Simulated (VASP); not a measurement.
# CdS (P3m1) in VASP: further runs

CdS is run at these levels: PBE, PBEsol+D4, RPBE+D3(BJ), RPBE+D4; tasks: single point, relaxation of cell and atoms.

Everything below comes from runs of VASP 6.6.1. Logs are shortened: lines on timing, memory, paths and dates and some standing lists are left out, and cuts for length are marked.

## (1) The cell of the first run

Symmetry: P3m1, No. 156, trigonal system. Conventional cell: a = 4.261 Å, b = 4.261 Å, c = 5.804 Å, α = 90.00°, β = 90.00°, γ = 120.00°. Within 3.2 Å of Cd (site symmetry 3m) lie 3 S at 2.46 Å. Within 3.2 Å of S (site symmetry 3m) lie 3 Cd at 2.46 Å.

## (2) Single point, PBE

Contents of INCAR:

```
ALGO     = Normal         # electronic algorithm
EDIFF    = 1E-6           # SCF threshold, eV
ENCUT    = 520            # plane-wave cutoff, eV
GGA      = PE             # functional
ISIF     = 2              # what is computed and relaxed
ISMEAR   = 0              # smearing method
LASPH    = True           # aspherical terms in the spheres
LCHARG   = True           # write CHGCAR
LELF     = True           # ELF
LREAL    = False          # projectors in reciprocal space
LVHAR    = True         
LWAVE    = False          # write WAVECAR
NBANDS   = 16             # bands
NELM     = 100            # most SCF steps
PREC     = Accurate       # precision mode
SIGMA    = 0.028999999999999998 # smearing width, eV
```

Contents of KPOINTS:

```
k-points
0
Gamma
  7 7 5
```

Contents of POSCAR:

```
CdS
1.0
    4.2611695877      0.0000000000      0.0000000000
   -2.1305847939      3.6902811128      0.0000000000
    0.0000000000      0.0000000000      5.8041729400
Cd S
1 1
Direct
    0.0000000000      0.0000000000      0.4426919200
    0.6666666667      0.3333333333      0.4343080800
```

Potentials or basis: VASP PAW PBE potentials, release 64 (Cd, S).

The run is started by

```sh
$ cat potpaw_PBE.64/Cd/POTCAR potpaw_PBE.64/S/POTCAR > POTCAR
$ mpirun -np 1 vasp_std > vasp.out
```

OUTCAR:

```text
EDIFF = 1E-6
   ENCUT = 520
   GGA = PE
   ISIF = 2
   ISMEAR = 0
   LASPH = True
   LREAL = False
   NELM = 100
   PREC = Accurate

 ion  position               nearest neighbor table
   1  0.000  0.000  0.443-   2 2.46   2 2.46   2 2.46
   2  0.667  0.333  0.434-   1 2.46   1 2.46   1 2.46

  LATTYP: Found a hexagonal cell.
 ALAT       =     4.2611695877
 C/A-ratio  =     1.3621079426

  Lattice vectors:

 A1 = (   4.2611695877,   0.0000000000,   0.0000000000)
 A2 = (  -2.1305847939,   3.6902811128,   0.0000000000)
 A3 = (   0.0000000000,   0.0000000000,   5.8041729400)

Analysis of symmetry for initial positions (statically):
=====================================================================
 Subroutine PRICEL returns:
 Original cell was already a primitive cell.

 Routine SETGRP: Setting up the symmetry group for a
 hexagonal supercell.

 Subroutine GETGRP returns: Found  6 space group operations
 (whereof  6 operations were pure point group operations)
 out of a pool of 24 trial point group operations.

The static configuration has the point symmetry C_3v.

Analysis of symmetry for dynamics (positions and initial velocities):
=====================================================================
 Subroutine PRICEL returns:
 Original cell was already a primitive cell.

 Routine SETGRP: Setting up the symmetry group for a
 hexagonal supercell.

 Subroutine GETGRP returns: Found  6 space group operations
 (whereof  6 operations were pure point group operations)
 out of a pool of 24 trial point group operations.

The dynamic configuration has the point symmetry C_3v.

 Subroutine INISYM returns: Found  6 space group operations
 (whereof  6 operations are pure point group operations),
 and found     1 'primitive' translations

----------------------------------------------------------------------------------------

                                     Primitive cell

  volume of cell :      91.2701

  direct lattice vectors                    reciprocal lattice vectors
     4.261169588  0.000000000  0.000000000     0.234677353  0.135491033  0.000000000
    -2.130584794  3.690281113  0.000000000     0.000000000  0.270982066  0.000000000
     0.000000000  0.000000000  5.804172940     0.000000000  0.000000000  0.172289835

  length of vectors
     4.261169588  4.261169588  5.804172940     0.270982066  0.270982066  0.172289835

  position of ions in fractional coordinates (direct lattice)
     0.000000000  0.000000000  0.442691920
     0.666666667  0.333333333  0.434308080

  ion indices of the primitive-cell ions
   primitive index   ion index
                 1           1
                 2           2

----------------------------------------------------------------------------------------

 KPOINTS: k-points

Automatic generation of k-mesh.
 Grid dimensions read from file:
 generate k-points for:    7    7    5

 Generating k-lattice:

  Cartesian coordinates                     Fractional coordinates (reciprocal lattice)
     0.033525336  0.019355862  0.000000000     0.142857143 -0.000000000  0.000000000
     0.000000000  0.038711724  0.000000000     0.000000000  0.142857143  0.000000000
     0.000000000  0.000000000  0.034457967     0.000000000  0.000000000  0.200000000

  Length of vectors
     0.038711724  0.038711724  0.034457967

  Shift w.r.t. Gamma in fractional coordinates (k-lattice)
     0.000000000  0.000000000  0.000000000

 Subroutine IBZKPT returns following result:
 ===========================================

 Found     32 irreducible k-points:

 Following reciprocal coordinates:
            Coordinates               Weight
  0.000000  0.000000  0.000000      1.000000
  0.142857 -0.000000  0.000000      6.000000
  0.285714  0.000000  0.000000      6.000000
  0.428571 -0.000000  0.000000      6.000000
  0.142857  0.142857  0.000000      6.000000
  0.285714  0.142857  0.000000     12.000000
[... 16 lines left out ...]
  0.000000  0.142857  0.400000      6.000000
  0.285714  0.000000  0.400000      6.000000
 [... further k-points ...]
   k-points           NKPTS =     32   k-points in BZ     NKDIM =     32   number of bands    NBANDS=     16
   number of dos      NEDOS =    301   number of ions     NIONS =      2
   total plane-waves  NPLWV =  49152
   dimension x,y,z NGX =    32 NGY =   32 NGZ =   48
   dimension x,y,z NGXF=    64 NGYF=   64 NGZF=   96
   ions per type =               1   1
   NGX,Y,Z   is equivalent  to a cutoff of  12.48, 12.48, 13.75 a.u.
   NGXF,Y,Z  is equivalent  to a cutoff of  24.97, 24.97, 27.50 a.u.
 SYSTEM =  unknown system
   PREC   = accura    normal or accurate (medium, high low for compatibility)
   ISTART =      0    job   : 0-new  1-cont  2-samecut
   ICHARG =      2    charge: 1-file 2-atom 10-const
   ISPIN  =      1    spin polarized calculation?
   LNONCOLLINEAR =      F non collinear calculations
   LSORBIT =      F    spin-orbit coupling
   LASPH  =      T    aspherical Exc in radial PAW
   ENCUT  =  520.0 eV  38.22 Ry    6.18 a.u.   7.92  7.92 10.79*2*pi/ulx,y,z
   NELM   =    100;   NELMIN=  2; NELMDL= -5     # of ELM steps
   EDIFF  = 0.1E-05   stopping-criterion for ELM
   LREAL  =      F    real-space projection
   EDIFFG = 0.1E-04   stopping-criterion for IOM
   NSW    =      0    number of steps for IOM
   IBRION =     -1    ionic relax: 0-MD 1-quasi-New 2-CG
   NFREE  =      0    steps in history (QN), initial steepest desc. (CG)
   ISIF   =      2    stress and relaxation
   ISYM   =      2    0-nonsym 1-usesym 2-fastsym
   POTIM  = 0.5000    time-step for ionic-motion
   TEBEG  =    0.0;   TEEND  =   0.0 temperature during run
   PSTRESS=    0.0 pullay stress
   NELECT =      18.0000    total number of electrons
   NUPDOWN=      -1.0000    fix difference up-down
   EMIN   =  10.00;   EMAX   =-10.00  energy-range for DOS
   EFERMI =   0.00;   METHOD = LEGACY
   ISMEAR =     0;   SIGMA  =   0.03  broadening in eV -4-tet -1-fermi 0-gaus
   EFERMI_NEDOS =   21; number of points for ismear=-14 and -15
   IALGO  =     38    algorithm
   IMIX   =      4    mixing-type and parameters
     AMIX     =   0.40;   BMIX     =  1.00
     AMIX_MAG =   1.60;   BMIX_MAG =  1.00
  volume/ion in A,a.u.               =      45.64       307.96
  Fermi-wavevector in a.u.,A,eV,Ry     =   0.952919  1.800756 12.354841  0.908055
  Thomas-Fermi vector in A             =   2.081527
   LORBIT       =      0    0 simple, 1 ext, 2 COOP (PROOUT), +10 PAW based schemes
   GGA     = PE    functional components
   LHFCALC =     F    Hartree Fock is set to
   AEXX    =    0.0000 exact exchange contribution
   IVDW    =     0    specifies the selected vdW correction
   LEPSILON=     F    determine dielectric tensor
   LRPA    =     F    only Hartree local field effects (RPA)
 non-spin polarized calculation
 Gauss-broadening in eV      SIGMA  =   0.03
  energy-cutoff  :      520.00
  volume of cell :       91.27
 maximum number of plane-waves:      2478
   NGX = 15   NGY = 15   NGZ = 21

 number of electron      18.0000002 magnetization

 Free energy of the ion-electron system (eV)
  ---------------------------------------------------
  ext. energy  EPLUGINS =         0.00000000
  ---------------------------------------------------
  free energy    TOTEN  =        -5.64886534 eV

  energy without entropy =       -5.64886534  energy(sigma->0) =       -5.64886534

 E-fermi :  -1.9702     XC(G=0):  -6.1436

 val. band max:       -2.1166756881   @ k =   0.0000   0.0000   0.4000
 cond. band min:      -0.6450869855   @ k =   0.0000   0.0000   0.0000
 fundamental gap:      1.4715887026
 Fermi energy:        -1.9701615168

 k-point     1 :       0.0000    0.0000    0.0000
  band No.  band energies     occupation
      1     -13.7261      2.00000
      2      -9.7565      2.00000
      3      -9.7565      2.00000
      4      -9.2517      2.00000
      5      -9.2517      2.00000
      6      -9.0459      2.00000
[... 8 lines left out ...]
     15       8.9016      0.00000
     16       9.5934      0.00000

 k-point     2 :       0.1429   -0.0000    0.0000
  band No.  band energies     occupation
      1     -13.6638      2.00000
      2      -9.7278      2.00000
      3      -9.7051      2.00000
      4      -9.2728      2.00000
      5      -9.2547      2.00000
      6      -9.0239      2.00000
[... 8 lines left out ...]
     15       9.3820      0.00000
     16       9.5885      0.00000

 k-point     3 :       0.2857    0.0000    0.0000
  band No.  band energies     occupation
      1     -13.5226      2.00000
      2      -9.6256      2.00000
      3      -9.5831      2.00000
      4      -9.3184      2.00000
      5      -9.2613      2.00000
      6      -8.9630      2.00000
[... 8 lines left out ...]
     15       8.4548      0.00000
     16       8.8044      0.00000

 k-point     4 :       0.4286   -0.0000    0.0000
  band No.  band energies     occupation
      1     -13.4090      2.00000
      2      -9.4974      2.00000
      3      -9.4778      2.00000
      4      -9.3532      2.00000
      5      -9.2665      2.00000
      6      -8.8805      2.00000
[... 8 lines left out ...]
     15       8.1599      0.00000
     16       8.3347      0.00000
[... 324 lines left out ...]
 k-point    22 :       0.1429   -0.0000    0.4000
  band No.  band energies     occupation
      1     -13.6608      2.00000
      2      -9.7276      2.00000
      3      -9.7049      2.00000
      4      -9.2736      2.00000
      5      -9.2552      2.00000
      6      -9.0159      2.00000
[... 8 lines left out ...]
     15       8.0784      0.00000
     16       8.8319      0.00000

 k-point    23 :       0.0000    0.1429    0.4000
  band No.  band energies     occupation
      1     -13.6608      2.00000
      2      -9.7276      2.00000
      3      -9.7049      2.00000
      4      -9.2736      2.00000
      5      -9.2552      2.00000
      6      -9.0159      2.00000
[... 8 lines left out ...]
     15       8.0406      0.00000
     16       8.8358      0.00000

 k-point    24 :       0.2857    0.0000    0.4000
  band No.  band energies     occupation
      1     -13.5200      2.00000
      2      -9.6251      2.00000
      3      -9.5830      2.00000
      4      -9.3199      2.00000
      5      -9.2619      2.00000
      6      -8.9573      2.00000
[... 8 lines left out ...]
     15       7.8493      0.00000
     16       8.3209      0.00000

 [... further k-points ...]

------------------------ aborting loop because EDIFF is reached ----------------------------------------

  FORCE on cell =-STRESS in cart. coord.  units (eV):
  Direction    XX          YY          ZZ          XY          YZ          ZX
  --------------------------------------------------------------------------------------
  -------------------------------------------------------------------------------------
  Total       -0.0507329     -0.0507329     -0.0029052      0.0000000      0.0000000      0.0000000
  in kB       -0.8905779     -0.8905779     -0.0509988      0.0000000      0.0000000      0.0000000
  external PRESSURE =      -0.6107182 kB  Pullay stress =       0.0000000 kB

 VOLUME and BASIS-vectors are now :
 -----------------------------------------------------------------------------
  energy-cutoff  :      520.00
  volume of cell :       91.27
      direct lattice vectors                 reciprocal lattice vectors
     4.261169588  0.000000000  0.000000000     0.234677353  0.135491033  0.000000000
    -2.130584794  3.690281113  0.000000000     0.000000000  0.270982066  0.000000000
     0.000000000  0.000000000  5.804172940     0.000000000  0.000000000  0.172289835

 POSITION                                       TOTAL-FORCE (eV/Angst)
 -----------------------------------------------------------------------------------
      0.00000      0.00000      2.56946         0.000000     -0.000000     -0.002428
      2.13058      1.23009      2.52080         0.000000      0.000000      0.002428
 -----------------------------------------------------------------------------------
    total drift:                                0.000001     -0.000000      0.000032

  FREE ENERGIE OF THE ION-ELECTRON SYSTEM (eV)
  ---------------------------------------------------
  free  energy   TOTEN  =        -5.6488653449 eV

  energy  without entropy=       -5.6488653449  energy(sigma->0) =       -5.64886534
```

Wall time 34 s (1 thread of Intel Xeon Platinum 8488C (Sapphire Rapids), shared host); peak memory 0.23 GiB.

Results:

```yaml
Free_energy: -5.6489 eV
Pressure: -0.1 GPa
Band_gap_on_the_k_mesh: 1.47 eV, indirect (the least direct gap lies 3.8 meV higher)
```

Forces in eV/Å, atoms in the order of the input:
```
Cd   0.000  0.000 -0.002
S    0.000  0.000  0.002
```

[end of part 1 of 2]
